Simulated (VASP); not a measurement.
# Ca2Sc (Fd-3m) in VASP: notebook

Ca2Sc is run at these levels: PBE; tasks: single point, relaxation of cell and atoms.

All numbers are computed with VASP 6.6.1; they aren't measurements. Logs are shortened: lines on timing, memory, paths and dates and some standing lists are left out, and cuts for length are marked.

### 1 The cell of the first run

Symmetry: Fd-3m, No. 227, cubic system. Conventional cell: a = 8.486 Å, b = 8.486 Å, c = 8.486 Å, α = 90.00°, β = 90.00°, γ = 90.00°. Within 4.0 Å of Ca (site symmetry -3m) lie 6 Ca at 3.00 Å and 6 Sc at 3.52 Å. Within 4.6 Å of Sc (site symmetry -43m) lie 12 Ca at 3.52 Å and 4 Sc at 3.67 Å.

### 2 Single point, PBE

Input file INCAR:

```
SYSTEM = Ca2Sc
ALGO     = Normal         ! electronic algorithm
EDIFF    = 1E-6           ! SCF threshold, eV
ENCUT    = 520            ! plane-wave cutoff, eV
GGA      = PE             ! functional
ISIF     = 2              ! what is computed and relaxed
ISMEAR   = 0              ! smearing method
LASPH    = .True.         ! aspherical terms in the spheres
LCHARG   = .False.        ! write CHGCAR
LREAL    = .False.        ! projectors in reciprocal space
LWAVE    = .False.        ! write WAVECAR
NBANDS   = 40             ! bands
NELM     = 100            ! most SCF steps
PREC     = Accurate       ! precision mode
SIGMA    = 0.1            ! smearing width, eV
```

Input file KPOINTS:

```
k-points
0
Gamma
  4 4 4
  0 0 0
```

Input file POSCAR:

```
Ca2Sc
1.0
    0.0000000000      4.2431895625      4.2431895625
    4.2431895625      0.0000000000      4.2431895625
    4.2431895625      4.2431895625      0.0000000000
Ca Sc
4 2
Direct
    0.6250000000      0.6250000000      0.6250000000
    0.1250000000      0.6250000000      0.6250000000
    0.6250000000      0.6250000000      0.1250000000
    0.6250000000      0.1250000000      0.6250000000
    0.0000000000      0.0000000000      0.0000000000
    0.2500000000      0.2500000000      0.2500000000
```

Potentials or basis: VASP PAW PBE potentials, release 64 (Ca_sv, Sc_sv).

Launch:

```console
$ cat potpaw_PBE.64/Ca_sv/POTCAR potpaw_PBE.64/Sc_sv/POTCAR > POTCAR
$ mpirun -np 1 vasp_std > vasp.out
```

OUTCAR:

```text
SYSTEM = Ca2Sc
   EDIFF = 1E-6
   ENCUT = 520
   GGA = PE
   ISIF = 2
   ISMEAR = 0
   LASPH = .True.
   LREAL = .False.
   NELM = 100
   PREC = Accurate

 ion  position               nearest neighbor table
   1  0.625  0.625  0.625-   2 3.00   3 3.00   4 3.00   3 3.00   4 3.00   2 3.00
   2  0.125  0.625  0.625-   1 3.00   3 3.00   4 3.00   1 3.00   3 3.00   4 3.00
   3  0.625  0.625  0.125-   1 3.00   1 3.00   2 3.00   4 3.00   4 3.00   2 3.00
   4  0.625  0.125  0.625-   1 3.00   3 3.00   1 3.00   2 3.00   3 3.00   2 3.00
   5  0.000  0.000  0.000-
   6  0.250  0.250  0.250-

  LATTYP: Found a face centered cubic cell.
 ALAT       =     8.4863791250

  Lattice vectors:

 A1 = (   0.0000000000,   4.2431895625,   4.2431895625)
 A2 = (   4.2431895625,   0.0000000000,   4.2431895625)
 A3 = (   4.2431895625,   4.2431895625,   0.0000000000)

Analysis of symmetry for initial positions (statically):
=====================================================================
 Subroutine PRICEL returns:
 Original cell was already a primitive cell.

 Routine SETGRP: Setting up the symmetry group for a
 face centered cubic supercell.

 Subroutine GETGRP returns: Found 48 space group operations
 (whereof 24 operations were pure point group operations)
 out of a pool of 48 trial point group operations.

The static configuration has the point symmetry T_d .
 The point group associated with its full space group is O_h .

Analysis of symmetry for dynamics (positions and initial velocities):
=====================================================================
 Subroutine PRICEL returns:
 Original cell was already a primitive cell.

 Routine SETGRP: Setting up the symmetry group for a
 face centered cubic supercell.

 Subroutine GETGRP returns: Found 48 space group operations
 (whereof 24 operations were pure point group operations)
 out of a pool of 48 trial point group operations.

The dynamic configuration has the point symmetry T_d .
 The point group associated with its full space group is O_h .

 Subroutine INISYM returns: Found 48 space group operations
 (whereof 24 operations are pure point group operations),
 and found     1 'primitive' translations

[... 84 lines left out ...]
   NELM   =    100;   NELMIN=  2; NELMDL= -5     # of ELM steps
   EDIFF  = 0.1E-05   stopping-criterion for ELM
   LREAL  =      F    real-space projection
   EDIFFG = 0.1E-04   stopping-criterion for IOM
   NSW    =      0    number of steps for IOM
   IBRION =     -1    ionic relax: 0-MD 1-quasi-New 2-CG
   NFREE  =      0    steps in history (QN), initial steepest desc. (CG)
   ISIF   =      2    stress and relaxation
   ISYM   =      2    0-nonsym 1-usesym 2-fastsym
   POTIM  = 0.5000    time-step for ionic-motion
   TEBEG  =    0.0;   TEEND  =   0.0 temperature during run
   PSTRESS=    0.0 pullay stress
   NELECT =      62.0000    total number of electrons
   NUPDOWN=      -1.0000    fix difference up-down
   EMIN   =  10.00;   EMAX   =-10.00  energy-range for DOS
   EFERMI =   0.00;   METHOD = LEGACY
   ISMEAR =     0;   SIGMA  =   0.10  broadening in eV -4-tet -1-fermi 0-gaus
   EFERMI_NEDOS =   21; number of points for ismear=-14 and -15
   IALGO  =     38    algorithm
   IMIX   =      4    mixing-type and parameters
     AMIX     =   0.40;   BMIX     =  1.00
     AMIX_MAG =   1.60;   BMIX_MAG =  1.00
  volume/ion in A,a.u.               =      25.47       171.85
  Fermi-wavevector in a.u.,A,eV,Ry     =   1.212001  2.290350 19.986228  1.468946
  Thomas-Fermi vector in A             =   2.347499
   LORBIT       =      0    0 simple, 1 ext, 2 COOP (PROOUT), +10 PAW based schemes
   GGA     = PE    functional components
   LHFCALC =     F    Hartree Fock is set to
   AEXX    =    0.0000 exact exchange contribution
   IVDW    =     0    specifies the selected vdW correction
   LEPSILON=     F    determine dielectric tensor
   LRPA    =     F    only Hartree local field effects (RPA)
 non-spin polarized calculation
 Gauss-broadening in eV      SIGMA  =   0.10
  energy-cutoff  :      520.00
  volume of cell :      152.79
 maximum number of plane-waves:      4140
 NGX is ok and might be reduce to    48

 number of electron      61.9999999 magnetization

 Free energy of the ion-electron system (eV)
  ---------------------------------------------------
  ext. energy  EPLUGINS =         0.00000000
  ---------------------------------------------------
  free energy    TOTEN  =       -15.16858453 eV

  energy without entropy =      -15.08255859  energy(sigma->0) =      -15.12557156

 E-fermi :   4.0938     XC(G=0):  -9.5647

 val. band max:        4.0796268677   @ k =   0.5000   0.0000   0.0000
 cond. band min:       4.0965904831   @ k =  -0.2500   0.2500   0.0000
 fundamental gap:      0.0169636154
 Fermi energy:         4.0938489569

 k-point     1 :       0.0000    0.0000    0.0000
  band No.  band energies     occupation
      1     -45.9924      2.00000
      2     -45.9842      2.00000
      3     -36.8456      2.00000
      4     -36.6125      2.00000
      5     -36.6125      2.00000
      6     -36.6125      2.00000
[... 333 lines left out ...]
     39       5.7888      0.00000
     40       5.7913      0.00000

------------------------ aborting loop because EDIFF is reached ----------------------------------------

  FORCE on cell =-STRESS in cart. coord.  units (eV):
  Direction    XX          YY          ZZ          XY          YZ          ZX
  --------------------------------------------------------------------------------------
  -------------------------------------------------------------------------------------
  Total       12.3750440     12.3750440     12.3750440      0.0000000      0.0000000      0.0000000
  in kB      129.7627490    129.7627490    129.7627490      0.0000000      0.0000000      0.0000000
  external PRESSURE =     129.7627490 kB  Pullay stress =       0.0000000 kB

 VOLUME and BASIS-vectors are now :
 -----------------------------------------------------------------------------
  energy-cutoff  :      520.00
  volume of cell :      152.79
      direct lattice vectors                 reciprocal lattice vectors
     0.000000000  4.243189562  4.243189562    -0.117835886  0.117835886  0.117835886
     4.243189562  0.000000000  4.243189562     0.117835886 -0.117835886  0.117835886
     4.243189562  4.243189562  0.000000000     0.117835886  0.117835886 -0.117835886

 POSITION                                       TOTAL-FORCE (eV/Angst)
 -----------------------------------------------------------------------------------
      5.30399      5.30399      5.30399         0.000000      0.000000      0.000000
      5.30399      3.18239      3.18239        -0.000000      0.000000      0.000000
      3.18239      3.18239      5.30399        -0.000000      0.000000      0.000000
      3.18239      5.30399      3.18239         0.000000      0.000000      0.000000
      0.00000      0.00000      0.00000         0.000000      0.000000      0.000000
      2.12159      2.12159      2.12159        -0.000000     -0.000000     -0.000000
 -----------------------------------------------------------------------------------
    total drift:                                0.000000      0.000000     -0.000000

  FREE ENERGIE OF THE ION-ELECTRON SYSTEM (eV)
  ---------------------------------------------------
  free  energy   TOTEN  =       -15.1685845322 eV

  energy  without entropy=      -15.0825585916  energy(sigma->0) =      -15.12557156
```

stdout:

```text
POSCAR found type information on POSCAR CaSc
 POSCAR found :  2 types and       6 ions
 scaLAPACK will be used
 LDA part: xc-table for (Slater+PW92), standard interpolation
 POSCAR, INCAR and KPOINTS ok, starting setup
 FFT: planning ... GRIDC
 FFT: planning ... GRID_SOFT
 FFT: planning ... GRID
 WAVECAR not read
 entering main loop
```

Run time: 2 min. Hardware: 1 thread of Intel Xeon Platinum 8259CL at 2.50GHz (Skylake/Cascade Lake), shared host; peak memory 0.32 GiB.

Results:

| Property | Result |
| --- | --- |
| Free energy | -15.1686 eV |
| Pressure | 13.0 GPa |
| Band gap on the k mesh | zero (bands 31 and 32 overlap by 0.47 eV) |

Levels at points of the mesh, in eV from the Fermi level:
| k point | band 28 | band 29 | band 30 | band 31 | band 32 | band 33 |
| --- | --- | --- | --- | --- | --- | --- |
| (0.00, 0.00, 0.00) | -0.82 | -0.82 | -0.27 | -0.27 | -0.27 | 0.18 |
| (0.50, 0.00, 0.00) | -0.78 | -0.78 | -0.01 | 0.02 | 0.02 | 0.40 |
| (0.50, 0.50, 0.00) | -1.34 | -0.59 | -0.59 | 0.20 | 0.20 | 0.27 |

Caveat: the cell stands under pressure.

[end of part 1 of 2]

The gap in the log of VASP goes by the Fermi energy; the results here count the filled bands.